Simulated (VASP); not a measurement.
# BAsH2 in VASP: a series of runs, part 2 of 2

VASP 6.6.1.

## Step 3: Single point, PBE+D3(BJ)

This run uses another cell than the first one.

The input, INCAR:

```
  PREC = Accurate
  ENCUT = 420
  EDIFF = 1E-6
  ISMEAR = 0
  SIGMA = 0.02
  LREAL = False
  LASPH = True
  NELM = 120
  ALGO = Normal
  ISIF = 2
  LWAVE = False
  LCHARG = False
  LDIPOL = True
  IDIPOL = 3
  DIPOL = 0.5 0.5 0.498
  GGA = PE
  IVDW = 12
  NBANDS = 13
  GGA_COMPAT = False
  NELMDL = -8
```

The input, KPOINTS:

```
regular mesh
0
Gamma
  9 9 1
```

The input, POSCAR:

```
BAsH2
1.0
    3.3080000000      0.0000000000      0.0000000000
   -1.6540000000      2.8648120357      0.0000000000
    0.0000000000      0.0000000000     32.0000000000
B As H
1 1 2
Direct
    0.3333333333      0.6666666667      0.5105695626
    0.6666666667      0.3333333333      0.4899862482
    0.3333333333      0.6666666667      0.5521782191
    0.6666666667      0.3333333333      0.4373657191
```

Potentials or basis: VASP PAW PBE potentials, release 64 (B, As, H).

Command:

```
$ cat potpaw_PBE.64/B/POTCAR potpaw_PBE.64/As/POTCAR potpaw_PBE.64/H/POTCAR > POTCAR
$ mpirun -np 1 vasp_std > vasp.out
```

Wall time 81 s (1 thread of Intel Xeon 8481C, shared host); peak memory 0.36 GiB.

Results (log left out):

- Free energy: -18.2583 eV
- Largest force: 1.950 eV/Å
- Band gap on the k mesh: 2.73 eV
- Dispersion energy per atom: -0.098 eV

Forces in eV/Å, atoms in the order of the input:
```
B    0.000  0.000  1.256
As   0.000  0.000 -1.131
H    0.000  0.000 -1.950
H    0.000  0.000  1.825
```

Levels at points of the mesh, in eV from the valence-band top:
| k point | band 1 | band 2 | band 3 | band 4 | band 5 | band 6 | band 7 | band 8 | band 9 | band 10 |
| --- | --- | --- | --- | --- | --- | --- | --- | --- | --- | --- |
| (0.00, 0.00, 0.00) | -13.73 | -6.84 | -2.98 | 0.00 | 0.00 | 2.73 | 4.18 | 4.48 | 4.79 | 4.98 |

## Step 4: Single point, PBE+D3(BJ)

The input, INCAR:

```
SYSTEM = BAsH2
  PREC = Accurate
  ENCUT = 420
  EDIFF = 1E-6
  ISMEAR = 0
  SIGMA = 0.02
  LREAL = .False.
  LASPH = .True.
  NELM = 120
  ALGO = Normal
  ISIF = 2
  LWAVE = .False.
  LCHARG = .False.
  LDIPOL = .True.
  IDIPOL = 3
  DIPOL = 0.5 0.5 0.498
  GGA = PE
  IVDW = 12
  NBANDS = 13
  GGA_COMPAT = .False.
  NELMDL = -8
```

The input, KPOINTS:

```
Automatic mesh
0
Gamma
  9 9 1
  0 0 0
```

POSCAR, as its differences from that of step 3:

```diff
@@ -2,4 +2,4 @@
 1.0
-    3.3080000000      0.0000000000      0.0000000000
-   -1.6540000000      2.8648120357      0.0000000000
+    3.3990000000      0.0000000000      0.0000000000
+   -1.6995000000      2.9436203475      0.0000000000
     0.0000000000      0.0000000000     32.0000000000
```

Command:

```
$ cat potpaw_PBE.64/B/POTCAR potpaw_PBE.64/As/POTCAR potpaw_PBE.64/H/POTCAR > POTCAR
$ mpirun -np 1 vasp_std > vasp.out
```

It took 82 s on 1 thread of Intel Xeon (Emerald Rapids), shared host; peak memory 0.36 GiB.

The run converged. Its results:

```yaml
Free_energy: -18.3026 eV
Largest_force: 1.952 eV/Å
Band_gap_on_the_k_mesh: 3.03 eV
Dispersion_energy_per_atom: -0.093 eV
```

Forces on the atoms (eV/Å):
```
B    0.000  0.000  1.041
As   0.000  0.000 -0.922
H    0.000  0.000 -1.952
H    0.000  0.000  1.832
```

Levels at points of the mesh, in eV from the valence-band top:
| k point | band 3 | band 4 | band 5 | band 6 | band 7 | band 8 |
| --- | --- | --- | --- | --- | --- | --- |
| (0.00, 0.00, 0.00) | -2.68 | 0.00 | 0.00 | 3.03 | 3.95 | 4.59 |

## Step 5: Single point, PBE+D3(BJ)

The input, INCAR:

```
SYSTEM = BAsH2
PREC = Accurate
ENCUT = 420
EDIFF = 1E-6
ISMEAR = 0
SIGMA = 0.02
LREAL = .False.
LASPH = .True.
NELM = 120
ALGO = Normal
ISIF = 2
LWAVE = .False.
LCHARG = .False.
LDIPOL = .True.
IDIPOL = 3
DIPOL = 0.5 0.5 0.497
GGA = PE
IVDW = 12
NBANDS = 13
GGA_COMPAT = .False.
NELMDL = -8
```

The input, KPOINTS:

```
regular mesh
0
Gamma
  9 9 1
  0 0 0
```

The input, POSCAR:

```
BAsH2
1.0
    3.3990000000      0.0000000000      0.0000000000
   -1.6995000000      2.9436203475      0.0000000000
    0.0000000000      0.0000000000     32.0000000000
B As H
1 1 2
Direct
    0.3333333333      0.6666666667      0.5075940768
    0.6666666667      0.3333333333      0.4908876415
    0.3333333333      0.6666666667      0.5413657191
    0.6666666667      0.3333333333      0.4481782191
```

Command:

```
$ cat potpaw_PBE.64/B/POTCAR potpaw_PBE.64/As/POTCAR potpaw_PBE.64/H/POTCAR > POTCAR
$ mpirun -np 1 vasp_std > vasp.out
```

Wall time 59 s (1 thread of Intel Xeon (Emerald Rapids), shared host); peak memory 0.37 GiB.

It converged, with:

```
Free energy                : -18.0809 eV
Largest force              : 4.130 eV/Å
Band gap on the k mesh     : 3.52 eV (least direct gap 3.72 eV)
Dispersion energy per atom : -0.095 eV
```

Forces on the atoms (eV/Å):
```
B    0.000  0.000 -2.761
As   0.000  0.000  3.091
H    0.000  0.000  3.800
H    0.000  0.000 -4.130
```

Levels at points of the mesh, in eV from the valence-band top:
```
           k point  band 1  band 2  band 3  band 4  band 5  band 6  band 7  band 8  band 9  band 10
(0.00, 0.00, 0.00)  -13.43   -7.24   -2.26    0.00    0.00    3.72    3.95    4.65    4.99     5.23
```

## Step 6: Single point, PBE+D3(BJ)

This run uses another cell than the first one.

The input, INCAR:

```
SYSTEM = BAsH2
PREC = Accurate
ENCUT = 420
EDIFF = 1E-6
ISMEAR = 0
SIGMA = 0.02
LREAL = .FALSE.
LASPH = .TRUE.
NELM = 120
ALGO = Normal
ISIF = 2
LWAVE = .FALSE.
LCHARG = .TRUE.
LDIPOL = .TRUE.
IDIPOL = 3
DIPOL = 0.5 0.5 0.497
GGA = PE
IVDW = 12
LELF = .TRUE.
LVHAR = .TRUE.
LVACPOTAV = .TRUE.
NBANDS = 13
GGA_COMPAT = .FALSE.
NELMDL = -8
```

The input, KPOINTS:

```
Automatic mesh
0
G
  9 9 1
  0 0 0
```

The input, POSCAR:

```
BAsH2
1.0
    3.5800000000      0.0000000000      0.0000000000
   -1.7900000000      3.1003709455      0.0000000000
    0.0000000000      0.0000000000     32.0000000000
B As H
1 1 2
Direct
    0.3333333333      0.6666666667      0.5100750816
    0.6666666667      0.3333333333      0.4901360463
    0.3333333333      0.6666666667      0.5503813441
    0.6666666667      0.3333333333      0.4391625941
```

Potentials or basis: VASP PAW PBE potentials, release 64 (B, As, H).

Command:

```
$ cat potpaw_PBE.64/B/POTCAR potpaw_PBE.64/As/POTCAR potpaw_PBE.64/H/POTCAR > POTCAR
$ mpirun -np 1 vasp_std > vasp.out
```

OUTCAR:

```text
SYSTEM = BAsH2
   PREC = Accurate
   ENCUT = 420
   EDIFF = 1E-6
   ISMEAR = 0
   LREAL = .FALSE.
   LASPH = .TRUE.
   NELM = 120
   ISIF = 2
   GGA = PE
   IVDW = 12
   NELMDL = -8
 IVDW          = 12

 ion  position               nearest neighbor table
   1  0.333  0.667  0.510-   3 1.29   2 2.16   2 2.16   2 2.16
   2  0.667  0.333  0.490-   4 1.63   1 2.16   1 2.16   1 2.16
   3  0.333  0.667  0.550-   1 1.29
   4  0.667  0.333  0.439-   2 1.63

  LATTYP: Found a hexagonal cell.
 ALAT       =     3.5800000000
 C/A-ratio  =     8.9385474860

[... 383 lines left out ...]
  --------------------------------------------------------------------------------------
  -------------------------------------------------------------------------------------
  Total      -3.21652    -3.21652    -4.78579     0.00000     0.00000     0.00000
  in kB     -14.50943   -14.50943   -21.58825     0.00000     0.00000     0.00000
  external pressure =      -16.87 kB  Pullay stress =        0.00 kB

 VOLUME and BASIS-vectors are now :
 -----------------------------------------------------------------------------
  energy-cutoff  :      420.00
  volume of cell :      355.18
      direct lattice vectors                 reciprocal lattice vectors
     3.580000000  0.000000000  0.000000000     0.279329609  0.161271025  0.000000000
    -1.790000000  3.100370945  0.000000000     0.000000000  0.322542050  0.000000000
     0.000000000  0.000000000 32.000000000     0.000000000  0.000000000  0.031250000

 POSITION                                       TOTAL-FORCE (eV/Angst)
 -----------------------------------------------------------------------------------
     -0.00000      2.06691     16.32240         0.000000      0.000000      0.616624
      1.79000      1.03346     15.68435        -0.000000     -0.000000     -0.507443
     -0.00000      2.06691     17.61220        -0.000000      0.000000     -1.480052
      1.79000      1.03346     14.05320        -0.000000     -0.000000      1.370870
 -----------------------------------------------------------------------------------
    total drift:                               -0.000000     -0.000000     -0.000137

  FREE ENERGIE OF THE ION-ELECTRON SYSTEM (eV)
  ---------------------------------------------------
  free  energy   TOTEN  =       -18.2994882763 eV

  energy  without entropy=      -18.2994882763  energy(sigma->0) =      -18.29948828

 vacuum level on the upper side and lower side of the slab         1.309         0.470
```

stdout:

```text
POSCAR found type information on POSCAR B AsH
 POSCAR found :  3 types and       4 ions
 scaLAPACK will be used
 LDA part: xc-table for (Slater+PW92), standard interpolation
 POSCAR, INCAR and KPOINTS ok, starting setup
 FFT: planning ... GRIDC
 FFT: planning ... GRID_SOFT
 FFT: planning ... GRID
 WAVECAR not read
 entering main loop
 -----------------------------------------------------------------------------
|                                                                             |
|           W    W    AA    RRRRR   N    N  II  N    N   GGGG   !!!           |
|           W    W   A  A   R    R  NN   N  II  NN   N  G    G  !!!           |
|           W    W  A    A  R    R  N N  N  II  N N  N  G       !!!           |
|           W WW W  AAAAAA  RRRRR   N  N N  II  N  N N  G  GGG   !            |
|           WW  WW  A    A  R   R   N   NN  II  N   NN  G    G                |
|           W    W  A    A  R    R  N    N  II  N    N   GGGG   !!!           |
|                                                                             |
|     Did not find any points to average over, which means that no vacuum     |
|     field-free region was found. Please increase the size of  your cell     |
|     in the dimension of the dipole correction to obtain accurate            |
|     workfunction values.                                                    |
|                                                                             |
 -----------------------------------------------------------------------------
```

Run time: 2.4 min. Hardware: 1 thread of Intel Xeon (Emerald Rapids), shared host; peak memory 0.37 GiB.

What came out:

```yaml
Free_energy: -18.2995 eV
Largest_force: 1.480 eV/Å
Band_gap_on_the_k_mesh: 2.93 eV
Dispersion_energy_per_atom: -0.084 eV
```

Forces on the atoms (eV/Å):
```
B    0.000  0.000  0.617
As   0.000  0.000 -0.507
H    0.000  0.000 -1.480
H    0.000  0.000  1.371
```

## Step 7: Overview

```csv
cell,gap on the mesh (eV),largest force (eV/Å)
"a = 3.399, b = 3.399, c = 32.000 Å, angles 90.0, 90.0, 120.0°, 4 atoms, atomic positions A",3.33,0.81
"a = 3.308, b = 3.308, c = 32.000 Å, angles 90.0, 90.0, 120.0°, 4 atoms, atomic positions B",2.73,1.95
"a = 3.399, b = 3.399, c = 32.000 Å, angles 90.0, 90.0, 120.0°, 4 atoms, atomic positions B",3.03,1.95
"a = 3.399, b = 3.399, c = 32.000 Å, angles 90.0, 90.0, 120.0°, 4 atoms, atomic positions C",3.52,4.13
"a = 3.580, b = 3.580, c = 32.000 Å, angles 90.0, 90.0, 120.0°, 4 atoms, atomic positions D",2.93,1.48
```

Alike in all rows: task single point; level PBE+D3(BJ); potentials or basis VASP PAW PBE potentials, release 64 (B, As, H); no spin polarisation; k mesh 9 × 9 × 1; cutoff (eV) 420; smearing gaussian 0.02 eV.

Absolute energies hang on the potentials; compare differences alone.
